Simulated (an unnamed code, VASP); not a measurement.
# Two plane-wave programs on In

The input INCAR:

```
ALGO = Normal
EDIFF = 1E-6
ENCUT = 520
GGA = CA
ISIF = 2
ISMEAR = -1
LASPH = T
LCHARG = T
LELF = T
LREAL = F
LVHAR = T
LWAVE = F
NBANDS = 20
NELM = 100
PREC = Accurate
SIGMA = 0.1
```

Contents of KPOINTS:

```
k-points
0
Gamma
  10 10 10
```

POSCAR

```
In
1.0
    0.0000000000      3.2743652192      3.2743652192
    3.2743652192      0.0000000000      3.2743652192
    3.2743652192      3.2743652192      0.0000000000
In
2
Direct
    0.1250000000      0.1250000000      0.1250000000
    0.8750000000      0.8750000000      0.8750000000
```

Input for the unnamed code:

```yaml
crystal:
  lattice:
    - [0.0, 3.2743652192, 3.2743652192]
    - [3.2743652192, 0.0, 3.2743652192]
    - [3.2743652192, 3.2743652192, 0.0]
  atoms:
    - { symbol: In, position: [0.125, 0.125, 0.125] }
    - { symbol: In, position: [0.875, 0.875, 0.875] }
hamiltonian:
  xc: lda
  pseudopotentials:
    kind: paw
    paw:
      In: "pseudopotentials/In.paw"
basis:
  ecutwfc: 420
  fft_grid_basis: typed
kpoints:
  mp_grid: { grid: [10, 10, 10], shift: [0, 0, 0] }
magnetization:
  spin_polarized: false
scf:
  occupations: { method: fermi_dirac, width: 0.1 }
  lower_state_search: "off"
output:
  stress: true
  write_density: true
  write_potential: true
  elf: true
  volumetric_format: npy
```

Alike in both runs: task single point; functional LDA; k mesh 10 × 10 × 10; occupations fermi-dirac, width 0.1 eV; no spin polarisation.

|  | VASP | unnamed code |
| --- | --- | --- |
| version | VASP 6.6.1 | unnamed code |
| potentials or method | VASP PAW LDA potentials, release 64 (In_d), cutoff 520 eV | plane waves (420 eV) with PAW, scalar-relativistic |
| valence electrons in the cell | 26 | 26 |

|  | VASP | unnamed code | unnamed code less VASP |
| --- | --- | --- | --- |
| pressure (GPa) | -1.1 | -1.1 | -0.03 |

LDA's correlation is that of Perdew and Zunger in VASP and of Perdew and Wang (1992) in the unnamed code.
